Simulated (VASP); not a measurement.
# Cd (P6_3/mmc) in VASP: notebook

Runs on Cd. Level: PBEsol. Tasks: single point, relaxation of cell and atoms.

Program: VASP 6.6.1. These are calculated values, not measurements. Logs are shortened: lines on timing, memory, paths and dates and some standing lists are left out, and cuts for length are marked.

## Step 1: The cell of the first run

It takes space group P6_3/mmc (No. 194, hexagonal). The conventional cell has a = 2.674 Å, b = 2.674 Å, c = 4.366 Å, α = 90.00°, β = 90.00°, γ = 120.00°. Cd (site symmetry -6m2) has 12 Cd at 2.67 Å within 3.5 Å.

## Step 2: Single point, PBEsol

INCAR

```
PREC = Accurate ; ENCUT = 520
EDIFF = 1E-7 ; ISMEAR = 0
SIGMA = 0.1 ; LREAL = F
LASPH = T ; NELM = 80
ALGO = Fast ; ISIF = 2
LWAVE = F ; LCHARG = T
GGA = PS ; LELF = T
LVHAR = T ; NBANDS = 19
```

KPOINTS

```
regular mesh
0
Gamma
  6 6 4
```

POSCAR

```
Cd
1.0
    2.6735728811      0.0000000000      0.0000000000
   -1.3367864406      2.3153820339      0.0000000000
    0.0000000000      0.0000000000      4.3663668022
Cd
2
Direct
    0.3333333333      0.6666666667      0.2500000000
    0.6666666667      0.3333333333      0.7500000000
```

Potentials or basis: VASP PAW PBE potentials, release 64 (Cd).

Launch:

```bash
cat potpaw_PBE.64/Cd/POTCAR > POTCAR
mpirun -np 1 vasp_std > vasp.out
```

OUTCAR:

```text
PREC = Accurate
   ENCUT = 520
   EDIFF = 1E-7
   ISMEAR = 0
   LREAL = F
   LASPH = T
   NELM = 80
   ISIF = 2
   GGA = PS

 ion  position               nearest neighbor table
   1  0.333  0.667  0.250-   2 2.67   2 2.67   2 2.67   2 2.67   2 2.67   2 2.67   2 3.78   2 3.78
                             2 3.78   2 3.78   2 3.78   2 3.78
   2  0.667  0.333  0.750-   1 2.67   1 2.67   1 2.67   1 2.67   1 2.67   1 2.67   1 3.78   1 3.78
                             1 3.78   1 3.78   1 3.78   1 3.78

  LATTYP: Found a hexagonal cell.
 ALAT       =     2.6735728811
 C/A-ratio  =     1.6331579487

  Lattice vectors:

 A1 = (   2.6735728811,   0.0000000000,   0.0000000000)
 A2 = (  -1.3367864406,   2.3153820339,   0.0000000000)
 A3 = (   0.0000000000,   0.0000000000,   4.3663668022)

Analysis of symmetry for initial positions (statically):
=====================================================================
 Subroutine PRICEL returns:
 Original cell was already a primitive cell.

 Routine SETGRP: Setting up the symmetry group for a
 hexagonal supercell.

 Subroutine GETGRP returns: Found 24 space group operations
 (whereof 12 operations were pure point group operations)
 out of a pool of 24 trial point group operations.

The static configuration has the point symmetry D_3d.
 The point group associated with its full space group is D_6h.

Analysis of symmetry for dynamics (positions and initial velocities):
=====================================================================
 Subroutine PRICEL returns:
 Original cell was already a primitive cell.

 Routine SETGRP: Setting up the symmetry group for a
 hexagonal supercell.

 Subroutine GETGRP returns: Found 24 space group operations
 (whereof 12 operations were pure point group operations)
 out of a pool of 24 trial point group operations.

The dynamic configuration has the point symmetry D_3d.
 The point group associated with its full space group is D_6h.

 Subroutine INISYM returns: Found 24 space group operations
 (whereof 12 operations are pure point group operations),
 and found     1 'primitive' translations

----------------------------------------------------------------------------------------

                                     Primitive cell

  volume of cell :      27.0293

  direct lattice vectors                    reciprocal lattice vectors
[... 80 lines left out ...]
   LASPH  =      T    aspherical Exc in radial PAW
   ENCUT  =  520.0 eV  38.22 Ry    6.18 a.u.   4.97  4.97  8.12*2*pi/ulx,y,z
   NELM   =     80;   NELMIN=  2; NELMDL= -5     # of ELM steps
   EDIFF  = 0.1E-06   stopping-criterion for ELM
   LREAL  =      F    real-space projection
   EDIFFG = 0.1E-05   stopping-criterion for IOM
   NSW    =      0    number of steps for IOM
   IBRION =     -1    ionic relax: 0-MD 1-quasi-New 2-CG
   NFREE  =      0    steps in history (QN), initial steepest desc. (CG)
   ISIF   =      2    stress and relaxation
   ISYM   =      2    0-nonsym 1-usesym 2-fastsym
   POTIM  = 0.5000    time-step for ionic-motion
   TEBEG  =    0.0;   TEEND  =   0.0 temperature during run
   PSTRESS=    0.0 pullay stress
   NELECT =      24.0000    total number of electrons
   NUPDOWN=      -1.0000    fix difference up-down
   EMIN   =  10.00;   EMAX   =-10.00  energy-range for DOS
   EFERMI =   0.00;   METHOD = LEGACY
   ISMEAR =     0;   SIGMA  =   0.10  broadening in eV -4-tet -1-fermi 0-gaus
   EFERMI_NEDOS =   21; number of points for ismear=-14 and -15
   IALGO  =     68    algorithm
   IMIX   =      4    mixing-type and parameters
     AMIX     =   0.40;   BMIX     =  1.00
     AMIX_MAG =   1.60;   BMIX_MAG =  1.00
  volume/ion in A,a.u.               =      13.51        91.20
  Fermi-wavevector in a.u.,A,eV,Ry     =   1.573501  2.973485 33.686726  2.475904
  Thomas-Fermi vector in A             =   2.674776
   LORBIT       =      0    0 simple, 1 ext, 2 COOP (PROOUT), +10 PAW based schemes
   GGA     = PS    functional components
   LHFCALC =     F    Hartree Fock is set to
   AEXX    =    0.0000 exact exchange contribution
   IVDW    =     0    specifies the selected vdW correction
   LEPSILON=     F    determine dielectric tensor
   LRPA    =     F    only Hartree local field effects (RPA)
 non-spin polarized calculation
 RMM-DIIS sequential band-by-band and
 Gauss-broadening in eV      SIGMA  =   0.10
  energy-cutoff  :      520.00
  volume of cell :       27.03
 maximum number of plane-waves:       756
 NGX is ok and might be reduce to    20
   NGX =  9   NGY =  9   NGZ = 17

 number of electron      23.9999987 magnetization

 Free energy of the ion-electron system (eV)
  ---------------------------------------------------
  ext. energy  EPLUGINS =         0.00000000
  ---------------------------------------------------
  free energy    TOTEN  =         0.30378502 eV

  energy without entropy =        0.30907592  energy(sigma->0) =        0.30643047

 E-fermi :   7.5764     XC(G=0): -13.9569

 val. band max:        7.5185124938   @ k =   0.3333   0.1667   0.0000
 cond. band min:       7.6748335437   @ k =   0.3333   0.3333   0.5000
 fundamental gap:      0.1563210498
 Fermi energy:         7.5764105874

 k-point     1 :       0.0000    0.0000    0.0000
  band No.  band energies     occupation
      1      -6.0476      2.00000
      2      -5.5532      2.00000
      3      -3.9273      2.00000
      4      -3.8064      2.00000
      5      -3.8064      2.00000
      6      -3.5310      2.00000
[... 439 lines left out ...]
      6      -3.5860      2.00000
[... 11 lines left out ...]
     18      22.9584      0.00000
     19      24.0869      0.00000

------------------------ aborting loop because EDIFF is reached ----------------------------------------

  FORCE on cell =-STRESS in cart. coord.  units (eV):
  Direction    XX          YY          ZZ          XY          YZ          ZX
  --------------------------------------------------------------------------------------
  -------------------------------------------------------------------------------------
  Total       15.5248648     15.5248648     14.6157348     -0.0000000      0.0000000      0.0000000
  in kB      920.2450849    920.2450849    866.3558903     -0.0000000      0.0000000      0.0000000
  external PRESSURE =     902.2820200 kB  Pullay stress =       0.0000000 kB

 VOLUME and BASIS-vectors are now :
 -----------------------------------------------------------------------------
  energy-cutoff  :      520.00
  volume of cell :       27.03
      direct lattice vectors                 reciprocal lattice vectors
     2.673572881  0.000000000  0.000000000     0.374031322  0.215947085  0.000000000
    -1.336786441  2.315382034  0.000000000     0.000000000  0.431894169  0.000000000
     0.000000000  0.000000000  4.366366802     0.000000000  0.000000000  0.229023361

 POSITION                                       TOTAL-FORCE (eV/Angst)
 -----------------------------------------------------------------------------------
     -0.00000      1.54359      1.09159         0.000000      0.000000      0.000000
      1.33679      0.77179      3.27478        -0.000000      0.000000     -0.000000
 -----------------------------------------------------------------------------------
    total drift:                                0.000000     -0.000000      0.000000

  FREE ENERGIE OF THE ION-ELECTRON SYSTEM (eV)
  ---------------------------------------------------
  free  energy   TOTEN  =         0.3037850219 eV

  energy  without entropy=        0.3090759170  energy(sigma->0) =        0.30643047
```

OSZICAR:

```text
N       E                     dE             d eps       ncg     rms          rms(c)
DAV:   1     0.194606063518E+03    0.19461E+03   -0.13925E+04   798   0.140E+03
DAV:   2     0.375540438693E+01   -0.19085E+03   -0.18343E+03   819   0.366E+02
DAV:   3    -0.567560527129E-01   -0.38122E+01   -0.38038E+01   904   0.592E+01
DAV:   4    -0.641654056085E-01   -0.74094E-02   -0.74087E-02   871   0.247E+00
DAV:   5    -0.641836864265E-01   -0.18281E-04   -0.18281E-04   886   0.121E-01    0.176E+01
RMM:   6     0.245407652561E+00    0.30959E+00   -0.44178E-01   812   0.658E+00    0.111E+01
RMM:   7     0.298735482922E+00    0.53328E-01   -0.79910E-02   833   0.235E+00    0.188E+00
RMM:   8     0.303811947627E+00    0.50765E-02   -0.15171E-02   842   0.147E+00    0.184E-01
RMM:   9     0.303793922722E+00   -0.18025E-04   -0.92170E-05   888   0.119E-01    0.235E-02
RMM:  10     0.303785487819E+00   -0.84349E-05   -0.10477E-05   892   0.359E-02    0.164E-02
RMM:  11     0.303785126608E+00   -0.36121E-06   -0.17598E-06   892   0.125E-02    0.186E-03
RMM:  12     0.303784942153E+00   -0.18445E-06   -0.20455E-07   663   0.471E-03    0.274E-03
RMM:  13     0.303785021863E+00    0.79710E-07   -0.44568E-08   524   0.207E-03
   1 F= 0.30378502E+00 E0= 0.30643047E+00  d E =-.529090E-02
```

Run time: 5.6 s. Hardware: 1 thread of Intel Xeon 6975P-C (Granite Rapids), shared host; peak memory 0.13 GiB.

Results:

| Quantity | Value |
| --- | --- |
| Free energy | 0.3038 eV |
| Pressure | 90.2 GPa |
| Band gap on the k mesh | zero (bands 12 and 13 overlap by 1.48 eV) |

Caveat: the k points lie up to 0.45 Å⁻¹ apart, too coarse for converged energies and pressures of a metal; the PAW data sets were made with another functional, which shifts forces and pressure a little.

## Step 3: Single point, PBEsol

This run uses another cell than the first one, of 20.85 Å³/atom.

INCAR

```
PREC     = Accurate       # precision mode
ENCUT    = 520            # plane-wave cutoff, eV
EDIFF    = 1E-6           # SCF threshold, eV
ISMEAR   = 0              # smearing method
SIGMA    = 0.1            # smearing width, eV
LREAL    = False          # projectors in reciprocal space
LASPH    = True           # aspherical terms in the spheres
NELM     = 100            # most SCF steps
ALGO     = Fast           # electronic algorithm
ISIF     = 2              # what is computed and relaxed
LWAVE    = False          # write WAVECAR
LCHARG   = False          # write CHGCAR
GGA      = PS             # functional
NBANDS   = 19             # bands
```

KPOINTS

```
Automatic mesh
0
Gamma
  12 12 4
```

POSCAR

```
Cd
1.0
    3.0137580632      0.0000000000      0.0000000000
   -1.5068790316      2.6099910436      0.0000000000
    0.0000000000      0.0000000000      5.3010963182
Cd
2
Direct
    0.3333333333      0.6666666667      0.2500000000
    0.6666666667      0.3333333333      0.7500000000
```

Potentials or basis: VASP PAW PBE potentials, release 64 (Cd).

Launch:

```bash
cat potpaw_PBE.64/Cd/POTCAR > POTCAR
mpirun -np 1 vasp_std > vasp.out
```

OUTCAR:

```text
PREC = Accurate
   ENCUT = 520
   EDIFF = 1E-6
   ISMEAR = 0
   LREAL = False
   LASPH = True
   NELM = 100
   ISIF = 2
   GGA = PS

 ion  position               nearest neighbor table
   1  0.333  0.667  0.250-   2 3.17   2 3.17   2 3.17   2 3.17   2 3.17   2 3.17
   2  0.667  0.333  0.750-   1 3.17   1 3.17   1 3.17   1 3.17   1 3.17   1 3.17

  LATTYP: Found a hexagonal cell.
 ALAT       =     3.0137580632
 C/A-ratio  =     1.7589654534

  Lattice vectors:

[... 718 lines left out ...]

------------------------ aborting loop because EDIFF is reached ----------------------------------------

  FORCE on cell =-STRESS in cart. coord.  units (eV):
  Direction    XX          YY          ZZ          XY          YZ          ZX
  --------------------------------------------------------------------------------------
  -------------------------------------------------------------------------------------
  Total        0.0052357      0.0052357      0.0647656      0.0000000      0.0000000      0.0000000
  in kB        0.2011729      0.2011729      2.4885231      0.0000000      0.0000000      0.0000000
  external PRESSURE =       0.9636230 kB  Pullay stress =       0.0000000 kB

 VOLUME and BASIS-vectors are now :
 -----------------------------------------------------------------------------
  energy-cutoff  :      520.00
  volume of cell :       41.70
      direct lattice vectors                 reciprocal lattice vectors
     3.013758063  0.000000000  0.000000000     0.331811638  0.191571539  0.000000000
    -1.506879032  2.609991044  0.000000000     0.000000000  0.383143077  0.000000000
     0.000000000  0.000000000  5.301096318     0.000000000  0.000000000  0.188640225

 POSITION                                       TOTAL-FORCE (eV/Angst)
 -----------------------------------------------------------------------------------
     -0.00000      1.73999      1.32527        -0.000000      0.000000      0.000000
      1.50688      0.87000      3.97582         0.000000      0.000000      0.000000
 -----------------------------------------------------------------------------------
    total drift:                               -0.000000      0.000000      0.000000

  FREE ENERGIE OF THE ION-ELECTRON SYSTEM (eV)
  ---------------------------------------------------
  free  energy   TOTEN  =        -2.3984744959 eV

  energy  without entropy=       -2.3951103430  energy(sigma->0) =       -2.39679242
```

Wall time 19 s (1 thread of Intel Xeon 6975P-C (Granite Rapids), shared host); peak memory 0.17 GiB.

What came out:

```yaml
Free_energy: -2.3985 eV
Pressure: 0.1 GPa
Band_gap_on_the_k_mesh: zero (bands 12 and 13 overlap by 3.68 eV)
```

Stress tensor (GPa, compression positive):
```
0.02 0.00 0.00
0.00 0.02 0.00
0.00 0.00 0.25
```

Caveat: the PAW data sets were made with another functional, which shifts forces and pressure a little.

[end of part 1 of 2]

The gap in the log of VASP goes by the Fermi energy; the results here count the filled bands.